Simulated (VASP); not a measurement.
A run of VASP 6.6.1 is set up as follows.

The input INCAR:

```
PREC     = Accurate       # precision mode
ENCUT    = 410            # plane-wave cutoff, eV
EDIFF    = 1E-6           # SCF threshold, eV
ISMEAR   = -1             # smearing method
SIGMA    = 0.05           # smearing width, eV
LREAL    = False          # projectors in reciprocal space
LASPH    = True           # aspherical terms in the spheres
NELM     = 120            # most SCF steps
ALGO     = Normal         # electronic algorithm
ISIF     = 2              # what is computed and relaxed
LWAVE    = False          # write WAVECAR
LCHARG   = False          # write CHGCAR
GGA      = PS             # functional
NBANDS   = 66             # bands
GGA_COMPAT= False
```

Contents of KPOINTS:

```
Automatic mesh
0
Gamma
  6 4 2
```

The input POSCAR:

```
Si3Ge
1.0
    2.8377960000     -2.8377960000      0.0000000000
    0.0000000000      0.0000000000      5.6755920000
  -10.8217712969    -10.8217712969      0.0000000000
Si Ge
12 4
Direct
    0.0000000000      0.9958590000      0.4895360000
    0.0000000000      0.9941200000      0.9989020000
    0.0000000000      0.2533910000      0.3666410000
    0.0000000000      0.9966130000      0.2435030000
    0.0000000000      0.2558890000      0.6112190000
    0.0000000000      0.2541310000      0.1205980000
    0.5000000000      0.4966090000      0.3666410000
    0.5000000000      0.7533870000      0.2435030000
    0.5000000000      0.4941110000      0.6112190000
    0.5000000000      0.4958690000      0.1205980000
    0.5000000000      0.7541410000      0.4895360000
    0.5000000000      0.7558800000      0.9989020000
    0.0000000000      0.2467710000      0.8717250000
    0.0000000000      0.0032260000      0.7383870000
    0.5000000000      0.5032290000      0.8717250000
    0.5000000000      0.7467740000      0.7383870000
```

Potentials or basis: VASP PAW PBE potentials, release 64 (Si, Ge_d).

The run is started by

```console
$ cat potpaw_PBE.64/Si/POTCAR potpaw_PBE.64/Ge_d/POTCAR > POTCAR
$ mpirun -np 1 vasp_std > vasp.out
```

Question: What does it give for the pressure?

Answer: -4.2 GPa.

Question: Estimate the band gap on the k mesh.

Answer: 0.12 eV, direct.

Question: What does it give for the largest force?

Answer: 0.019 eV/Å.

Forces in eV/Å, atoms in the order of the input:
```
Si   0.001  0.001 -0.017
Si   0.004  0.004 -0.008
Si   0.000  0.000  0.019
Si   0.000  0.000 -0.019
Si  -0.004 -0.004  0.007
Si  -0.001 -0.001  0.017
Si   0.000  0.000 -0.019
Si   0.000  0.000  0.019
Si  -0.004 -0.004 -0.007
Si  -0.001 -0.001 -0.017
Si   0.001  0.001  0.017
Si   0.004  0.004  0.008
Ge   0.001  0.001  0.005
Ge  -0.002 -0.002 -0.005
Ge   0.001  0.001 -0.005
Ge  -0.002 -0.002  0.005
```

Caveat: the PAW data sets were made with another functional, which shifts forces and pressure a little.

Timing: the PBEsol single point behind this (16 atoms in its input) needed 7.5 min (wall time) on one MPI rank of Intel Xeon 6975P-C. The host was shared, so the time is rough.
